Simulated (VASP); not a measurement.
# Ge (Fd-3m) in VASP: notebook

Runs on Ge. Level: PBE+D3(BJ). Tasks: single point, relaxation of cell and atoms.

All numbers are computed with VASP 6.6.1; they aren't measurements. Logs are shortened: lines on timing, memory, paths and dates and some standing lists are left out, and cuts for length are marked.

## 1. The cell of the first run

The structure is cubic, space group Fd-3m (No. 227). Conventional cell: a = 5.700 Å, b = 5.700 Å, c = 5.700 Å, α = 90.00°, β = 90.00°, γ = 90.00°. Ge (site symmetry -43m) has 4 Ge at 2.47 Å within 3.3 Å.

## 2. Single point, PBE+D3(BJ)

INCAR

```
SYSTEM = Ge
ALGO = Normal ; EDIFF = 1E-6
ENCUT = 500 ; GGA = PE
GGA_COMPAT = .FALSE. ; ISIF = 2
ISMEAR = 0 ; IVDW = 12
LASPH = .TRUE. ; LCHARG = .FALSE.
LREAL = .FALSE. ; LWAVE = .FALSE.
NBANDS = 21 ; NELM = 120
PREC = Accurate ; SIGMA = 0.1
```

KPOINTS

```
k-points
0
G
  12 12 12
  0 0 0
```

POSCAR

```
Ge
1.0
    0.0000000000      2.8500629731      2.8500629731
    2.8500629731      0.0000000000      2.8500629731
    2.8500629731      2.8500629731      0.0000000000
Ge
2
Direct
    0.0000000000      0.0000000000      0.0000000000
    0.2500000000      0.2500000000      0.2500000000
```

Potentials or basis: VASP PAW PBE potentials, release 64 (Ge_d).

Started as:

```console
cat potpaw_PBE.64/Ge_d/POTCAR > POTCAR
mpirun -np 1 vasp_std > vasp.out
```

OUTCAR:

```text
SYSTEM = Ge
   EDIFF = 1E-6
   ENCUT = 500
   GGA = PE
   ISIF = 2
   ISMEAR = 0
   IVDW = 12
   LASPH = .TRUE.
   LREAL = .FALSE.
   NELM = 120
   PREC = Accurate
 IVDW          = 12

 ion  position               nearest neighbor table
   1  0.000  0.000  0.000-   2 2.47   2 2.47   2 2.47   2 2.47
   2  0.250  0.250  0.250-   1 2.47   1 2.47   1 2.47   1 2.47

  LATTYP: Found a face centered cubic cell.
 ALAT       =     5.7001259462

  Lattice vectors:

 A1 = (   0.0000000000,   2.8500629731,   2.8500629731)
 A2 = (   2.8500629731,   0.0000000000,   2.8500629731)
 A3 = (   2.8500629731,   2.8500629731,   0.0000000000)

Analysis of symmetry for initial positions (statically):
=====================================================================
 Subroutine PRICEL returns:
 Original cell was already a primitive cell.

 Routine SETGRP: Setting up the symmetry group for a
 face centered cubic supercell.

 Subroutine GETGRP returns: Found 48 space group operations
 (whereof 24 operations were pure point group operations)
 out of a pool of 48 trial point group operations.

The static configuration has the point symmetry T_d .
 The point group associated with its full space group is O_h .

Analysis of symmetry for dynamics (positions and initial velocities):
=====================================================================
 Subroutine PRICEL returns:
 Original cell was already a primitive cell.

 Routine SETGRP: Setting up the symmetry group for a
 face centered cubic supercell.

 Subroutine GETGRP returns: Found 48 space group operations
 (whereof 24 operations were pure point group operations)
 out of a pool of 48 trial point group operations.

The dynamic configuration has the point symmetry T_d .
 The point group associated with its full space group is O_h .

 Subroutine INISYM returns: Found 48 space group operations
 (whereof 24 operations are pure point group operations),
 and found     1 'primitive' translations

----------------------------------------------------------------------------------------

                                     Primitive cell

  volume of cell :      46.3013

  direct lattice vectors                    reciprocal lattice vectors
     0.000000000  2.850062973  2.850062973    -0.175434720  0.175434720  0.175434720
     2.850062973  0.000000000  2.850062973     0.175434720 -0.175434720  0.175434720
     2.850062973  2.850062973  0.000000000     0.175434720  0.175434720 -0.175434720

  length of vectors
     4.030597710  4.030597710  4.030597710     0.303861849  0.303861849  0.303861849

  position of ions in fractional coordinates (direct lattice)
     0.000000000  0.000000000  0.000000000
     0.250000000  0.250000000  0.250000000

  ion indices of the primitive-cell ions
   primitive index   ion index
                 1           1
                 2           2

----------------------------------------------------------------------------------------

 KPOINTS: k-points

Automatic generation of k-mesh.
 Grid dimensions read from file:
 generate k-points for:   12   12   12

 Generating k-lattice:

  Cartesian coordinates                     Fractional coordinates (reciprocal lattice)
    -0.014619560  0.014619560  0.014619560     0.083333333  0.000000000  0.000000000
     0.014619560 -0.014619560  0.014619560     0.000000000  0.083333333  0.000000000
     0.014619560  0.014619560 -0.014619560     0.000000000  0.000000000  0.083333333

  Length of vectors
     0.025321821  0.025321821  0.025321821

  Shift w.r.t. Gamma in fractional coordinates (k-lattice)
     0.000000000  0.000000000  0.000000000

 Subroutine IBZKPT returns following result:
 ===========================================

 Found     72 irreducible k-points:

 Following reciprocal coordinates:
            Coordinates               Weight
  0.000000  0.000000  0.000000      1.000000
  0.083333  0.000000  0.000000      8.000000
  0.166667  0.000000  0.000000      8.000000
  0.250000  0.000000  0.000000      8.000000
  0.333333  0.000000  0.000000      8.000000
  0.416667  0.000000  0.000000      8.000000
[... 16 lines left out ...]
  0.500000  0.166667  0.000000     24.000000
 -0.416667  0.166667  0.000000     24.000000
 [... further k-points ...]
   k-points           NKPTS =     72   k-points in BZ     NKDIM =     72   number of bands    NBANDS=     21
   number of dos      NEDOS =    301   number of ions     NIONS =      2
   total plane-waves  NPLWV =  27000
   dimension x,y,z NGX =    30 NGY =   30 NGZ =   30
   dimension x,y,z NGXF=    60 NGYF=   60 NGZF=   60
   ions per type =               2
   NGX,Y,Z   is equivalent  to a cutoff of  12.37, 12.37, 12.37 a.u.
   NGXF,Y,Z  is equivalent  to a cutoff of  24.75, 24.75, 24.75 a.u.
 SYSTEM =  Ge
   PREC   = accura    normal or accurate (medium, high low for compatibility)
   ISTART =      0    job   : 0-new  1-cont  2-samecut
   ICHARG =      2    charge: 1-file 2-atom 10-const
   ISPIN  =      1    spin polarized calculation?
   LNONCOLLINEAR =      F non collinear calculations
   LSORBIT =      F    spin-orbit coupling
   LASPH  =      T    aspherical Exc in radial PAW
   ENCUT  =  500.0 eV  36.75 Ry    6.06 a.u.   7.35  7.35  7.35*2*pi/ulx,y,z
   NELM   =    120;   NELMIN=  2; NELMDL= -5     # of ELM steps
   EDIFF  = 0.1E-05   stopping-criterion for ELM
   LREAL  =      F    real-space projection
   EDIFFG = 0.1E-04   stopping-criterion for IOM
   NSW    =      0    number of steps for IOM
   IBRION =     -1    ionic relax: 0-MD 1-quasi-New 2-CG
   NFREE  =      0    steps in history (QN), initial steepest desc. (CG)
   ISIF   =      2    stress and relaxation
   ISYM   =      2    0-nonsym 1-usesym 2-fastsym
   POTIM  = 0.5000    time-step for ionic-motion
   TEBEG  =    0.0;   TEEND  =   0.0 temperature during run
   PSTRESS=    0.0 pullay stress
   NELECT =      28.0000    total number of electrons
   NUPDOWN=      -1.0000    fix difference up-down
   EMIN   =  10.00;   EMAX   =-10.00  energy-range for DOS
   EFERMI =   0.00;   METHOD = LEGACY
   ISMEAR =     0;   SIGMA  =   0.10  broadening in eV -4-tet -1-fermi 0-gaus
   EFERMI_NEDOS =   21; number of points for ismear=-14 and -15
   IALGO  =     38    algorithm
   IMIX   =      4    mixing-type and parameters
     AMIX     =   0.40;   BMIX     =  1.00
     AMIX_MAG =   1.60;   BMIX_MAG =  1.00
  volume/ion in A,a.u.               =      23.15       156.23
  Fermi-wavevector in a.u.,A,eV,Ry     =   1.384405  2.616145 26.076603  1.916576
  Thomas-Fermi vector in A             =   2.508912
   LORBIT       =      0    0 simple, 1 ext, 2 COOP (PROOUT), +10 PAW based schemes
   GGA     = PE    functional components
   LHFCALC =     F    Hartree Fock is set to
   AEXX    =    0.0000 exact exchange contribution
   IVDW    =    12    specifies the selected vdW correction
   LEPSILON=     F    determine dielectric tensor
   LRPA    =     F    only Hartree local field effects (RPA)
 non-spin polarized calculation
 Gauss-broadening in eV      SIGMA  =   0.10
  energy-cutoff  :      500.00
  volume of cell :       46.30
 maximum number of plane-waves:      1243
 NGX is ok and might be reduce to    30

 number of electron      28.0000004 magnetization

 Free energy of the ion-electron system (eV)
  ---------------------------------------------------
  ext. energy  EPLUGINS =         0.00000000
  ---------------------------------------------------
  free energy    TOTEN  =        -9.02657051 eV

  energy without entropy =       -9.02636648  energy(sigma->0) =       -9.02646849

 E-fermi :   4.7925     XC(G=0):  -9.8192

 val. band max:        4.7764068489   @ k =   0.0000   0.0000   0.0000
 cond. band min:       4.8937922866   @ k =   0.5000   0.0000   0.0000
 fundamental gap:      0.1173854377
 Fermi energy:         4.7925135285

 k-point     1 :       0.0000    0.0000    0.0000
  band No.  band energies     occupation
      1     -20.0085      2.00000
      2     -20.0085      2.00000
      3     -20.0085      2.00000
      4     -19.9740      2.00000
      5     -19.9740      2.00000
      6     -19.7752      2.00000
[... 13 lines left out ...]
     20      14.1999      0.00000
     21      14.1999      0.00000

 k-point     2 :       0.0833    0.0000    0.0000
  band No.  band energies     occupation
      1     -20.0125      2.00000
      2     -20.0125      2.00000
      3     -20.0074      2.00000
      4     -19.9685      2.00000
      5     -19.9685      2.00000
      6     -19.7819      2.00000
[... 13 lines left out ...]
     20      13.6483      0.00000
     21      13.6483      0.00000

 k-point     3 :       0.1667    0.0000    0.0000
  band No.  band energies     occupation
      1     -20.0196      2.00000
      2     -20.0196      2.00000
      3     -20.0043      2.00000
      4     -19.9576      2.00000
      5     -19.9576      2.00000
      6     -19.7917      2.00000
[... 13 lines left out ...]
     20      13.0994      0.00000
     21      13.0994      0.00000

 k-point     4 :       0.2500    0.0000    0.0000
  band No.  band energies     occupation
      1     -20.0255      2.00000
      2     -20.0255      2.00000
      3     -20.0002      2.00000
      4     -19.9471      2.00000
      5     -19.9471      2.00000
      6     -19.7999      2.00000
[... 13 lines left out ...]
     20      13.0752      0.00000
     21      13.0752      0.00000

 k-point     5 :       0.3333    0.0000    0.0000
  band No.  band energies     occupation
      1     -20.0293      2.00000
      2     -20.0293      2.00000
      3     -19.9959      2.00000
      4     -19.9396      2.00000
      5     -19.9396      2.00000
      6     -19.8053      2.00000
[... 13 lines left out ...]
     20      13.6973      0.00000
     21      13.6973      0.00000
[... 382 lines left out ...]
     20      14.4239      0.00000
     21      14.9882      0.00000

 k-point    22 :       0.4167    0.1667    0.0000
  band No.  band energies     occupation
      1     -20.0433      2.00000
      2     -20.0316      2.00000
      3     -19.9861      2.00000
      4     -19.9302      2.00000
      5     -19.9108      2.00000
      6     -19.8489      2.00000
[... 13 lines left out ...]
     20      14.8200      0.00000
     21      15.8417      0.00000

 k-point    23 :       0.5000    0.1667    0.0000
  band No.  band energies     occupation
      1     -20.0471      2.00000
      2     -20.0349      2.00000
      3     -19.9759      2.00000
      4     -19.9219      2.00000
      5     -19.9141      2.00000
      6     -19.8425      2.00000
[... 13 lines left out ...]
     20      15.6541      0.00000
     21      15.9069      0.00000

 k-point    24 :      -0.4167    0.1667    0.0000
  band No.  band energies     occupation
      1     -20.0473      2.00000
      2     -20.0372      2.00000
      3     -19.9705      2.00000
      4     -19.9227      2.00000
      5     -19.9159      2.00000
      6     -19.8297      2.00000
[... 13 lines left out ...]
     20      14.3816      0.00000
     21      15.0232      0.00000

 [... further k-points ...]

------------------------ aborting loop because EDIFF is reached ----------------------------------------

 Edisp (eV)   -0.58077

 E8    (eV) :    -0.2602

  FORCE on cell =-STRESS in cart. coord.  units (eV):
  Direction    XX          YY          ZZ          XY          YZ          ZX
  --------------------------------------------------------------------------------------
  -------------------------------------------------------------------------------------
  Total      -0.04789    -0.04789    -0.04789     0.00000     0.00000    -0.00000
  in kB      -1.65712    -1.65712    -1.65712     0.00000     0.00000    -0.00000
  external pressure =       -1.66 kB  Pullay stress =        0.00 kB

 VOLUME and BASIS-vectors are now :
 -----------------------------------------------------------------------------
  energy-cutoff  :      500.00
  volume of cell :       46.30
      direct lattice vectors                 reciprocal lattice vectors
     0.000000000  2.850062973  2.850062973    -0.175434720  0.175434720  0.175434720
     2.850062973  0.000000000  2.850062973     0.175434720 -0.175434720  0.175434720
     2.850062973  2.850062973  0.000000000     0.175434720  0.175434720 -0.175434720

 POSITION                                       TOTAL-FORCE (eV/Angst)
 -----------------------------------------------------------------------------------
      0.00000      0.00000      0.00000         0.000000      0.000000      0.000000
      1.42503      1.42503      1.42503        -0.000000     -0.000000     -0.000000
 -----------------------------------------------------------------------------------
    total drift:                                0.000000      0.000000      0.000000

  FREE ENERGIE OF THE ION-ELECTRON SYSTEM (eV)
  ---------------------------------------------------
  free  energy   TOTEN  =        -9.6073415009 eV

  energy  without entropy=       -9.6071374659  energy(sigma->0) =       -9.60723948
```

Wall time 58 s (1 thread of Intel Xeon (Emerald Rapids), shared host); peak memory 0.2 GiB.

Results:

* Free energy: -9.6073 eV
* Pressure: -0.2 GPa
* Band gap on the k mesh: zero (filled and empty bands touch)
* Dispersion energy per atom: -0.290 eV

Levels at points of the mesh, in eV from the Fermi level:
| k point | band 11 | band 12 | band 13 | band 14 | band 15 | band 16 | band 17 | band 18 |
| --- | --- | --- | --- | --- | --- | --- | --- | --- |
| (0.00, 0.00, 0.00) | -12.62 | -0.18 | -0.02 | -0.02 | -0.02 | 2.53 | 2.53 | 2.53 |
| (0.50, 0.00, 0.00) | -10.58 | -7.51 | -1.39 | -1.39 | 0.10 | 3.72 | 3.72 | 7.11 |
| (0.50, 0.50, 0.00) | -8.82 | -8.82 | -3.01 | -3.01 | 0.77 | 0.77 | 9.32 | 9.32 |

Caveat: semilocal functionals underestimate gaps, and a narrow one can read as zero.

(Continued in part 2 of 2.)

The gap in the log of VASP goes by the Fermi energy; the results here count the filled bands.